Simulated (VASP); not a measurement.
Wanted: the native input for a VASP 6.6.1 run.

* Task: relaxation of the atoms
* Functional: PBEsol
* Potentials or basis: VASP PAW PBE potentials, release 64 (W_sv, S)
* Cutoff: 520 eV
* k mesh: 12 × 12 × 2
* Occupations: gaussian, width 0.02 eV
* Spin: no spin polarisation
* Dipole correction: no
* Further INCAR settings: ALGO = Normal; EDIFF = 1e-06; IBRION = 2; EDIFFG = -0.008; NSW = 60

The structure of WS2 lies in POSCAR:

```
WS2
1.0
    3.1457762274      0.0000000000      0.0000000000
   -1.5728881137      2.7243221276      0.0000000000
    1.5258078956      0.0000000000     16.9534210617
W S
1 2
Direct
    0.3333335438      0.6666670876      0.0000000000
    0.6965496312      0.3333331228      0.9075657593
    0.6367834917      0.3333331228      0.0924342407
```

This cell differs from its parent crystal: shear of c along a, cell held: +9.0 %.

One way to write it, as run:

INCAR

```
PREC = Accurate
ENCUT = 520
EDIFF = 1E-6
ISMEAR = 0
SIGMA = 0.02
LREAL = False
LASPH = True
NELM = 100
ALGO = Normal
ISIF = 2
LWAVE = False
LCHARG = False
GGA = PS
IBRION = 2
NSW = 60
EDIFFG = -0.008
KPAR = 2
```

KPOINTS

```
regular mesh
0
Gamma
  12 12 2
```

Potentials or basis: VASP PAW PBE potentials, release 64 (W_sv, S).

Run with:

```bash
$ cat potpaw_PBE.64/W_sv/POTCAR potpaw_PBE.64/S/POTCAR > POTCAR
$ mpirun -np 2 vasp_std > vasp.out
```

It gave:

```yaml
Energy_gained_by_relaxing: 7.6 meV/atom
Ionic_steps: 7
Largest_force_after_relaxing: 0.006 eV/Å
Band_gap_on_the_k_mesh: 1.94 eV
```

Caveat: the cell differs from its parent crystal (shear of c along a, cell held: +9.0 %); there is no dipole correction, which matters where the two faces differ; the PAW data sets were made with another functional, which shifts forces and pressure a little; spin-orbit coupling is left out, which moves the levels of the heavy elements.

It took 3 min on 2 MPI ranks on Intel(R) Xeon(R) Platinum 8488C (Sapphire Rapids), with other jobs on the host, peak memory 0.39 GiB a rank.
